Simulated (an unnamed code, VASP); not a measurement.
# One calculation of BN, two programs

```
CELL_PARAMETERS angstrom
0.00000 1.78994 1.78994
1.78994 0.00000 1.78994
1.78994 1.78994 0.00000
ATOMIC_POSITIONS crystal
B 0.00000 0.00000 0.00000
N 0.25000 0.25000 0.25000
```

Alike in both runs: functional LDA; k mesh 10 × 10 × 10; occupations gaussian, width 0.1 eV; no spin polarisation.

The unnamed code relaxed the structure, and its values are those at the end. VASP's run is a single point on that final structure, the one shown.

|  | VASP | unnamed code |
| --- | --- | --- |
| version | VASP 6.6.1 | unnamed code |
| potentials or method | VASP PAW LDA potentials, release 64 (B_h, N_h) | scalar-relativistic, plane waves, PAW |
| plane-wave cutoff (eV) | 1330 | 420 |
| valence electrons in the cell | 8 | 8 |

```csv
,VASP,unnamed code,unnamed code less VASP
gap on the k mesh at the Fermi level (eV),4.38,4.39,+0.007
least direct gap on the mesh (eV),8.83,8.83,+0.002
pressure (GPa),0.9,0.0,-0.95
```

The unnamed code warns that its potentials were made for another functional, while VASP's fit it. LDA's correlation is that of Perdew and Zunger in VASP and of Perdew and Wang (1992) in the unnamed code.

Time and hardware:

- unnamed code: 1.6 s of wall time on 2 threads of an Intel Xeon at 2.3 GHz, started by `dft run input.yaml --threads 2 --pin off --max-ram 6144MiB --backend cpu --events-out ev --progress --plain --runs-dir out`.

Each time is that of a single run on a shared host, so it is rough. The unnamed code's time covers its whole relaxation, of 4 steps. The unnamed code was a development build. These times show the scale of the cost.
